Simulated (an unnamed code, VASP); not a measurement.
# Ti3H in VASP and in the unnamed code

```
CELL_PARAMETERS angstrom
2.81935 0.00000 0.00000
-0.93978 2.65811 0.00000
0.00000 0.00000 21.32597
ATOMIC_POSITIONS crystal
Ti 0.50000 0.50000 0.18756
Ti 0.00000 0.00000 0.28927
Ti 0.50000 0.50000 0.39041
H 0.83333 0.83333 0.46966
```

Alike in both runs: task single point; functional PBE; k mesh 10 × 10 × 1; occupations gaussian, width 0.1 eV; no spin polarisation.

|  | VASP | unnamed code |
| --- | --- | --- |
| version | VASP 6.6.1 | unnamed code |
| potentials or method | VASP PAW PBE potentials, release 64 (Ti_sv, H) | scalar-relativistic, plane waves, PAW |
| plane-wave cutoff (eV) | 520 | 420 |
| valence electrons in the cell | 37 | 37 |

The unnamed code gave:

* gap on the k mesh at the Fermi level (eV): none
* rms of the force components (eV/Å): 0.668
* work function, face that differs most (eV): 4.30

Q: What did VASP give for the same quantities?

A: gap on the k mesh at the Fermi level (eV): none; rms of the force components (eV/Å): 0.666; work function, face that differs most (eV): 4.30.

Atom by atom the forces differ by 0.005 eV/Å (rms over components). A gap of «none» marks a metal or a gap that the smearing closes.

How long it took:

- unnamed code: 6.5 s of wall time on 1 thread of an Intel Xeon Platinum 8488C (Sapphire Rapids), started by `dft run input.yaml --threads 1 --pin off --max-ram 3072MiB --backend cpu --events-out ev --progress --plain --runs-dir out`.

Each time is that of a single run on a shared host, so it is rough. A run may also have computed things that aren't shown. The unnamed code was a development build. These times show the scale of the cost.
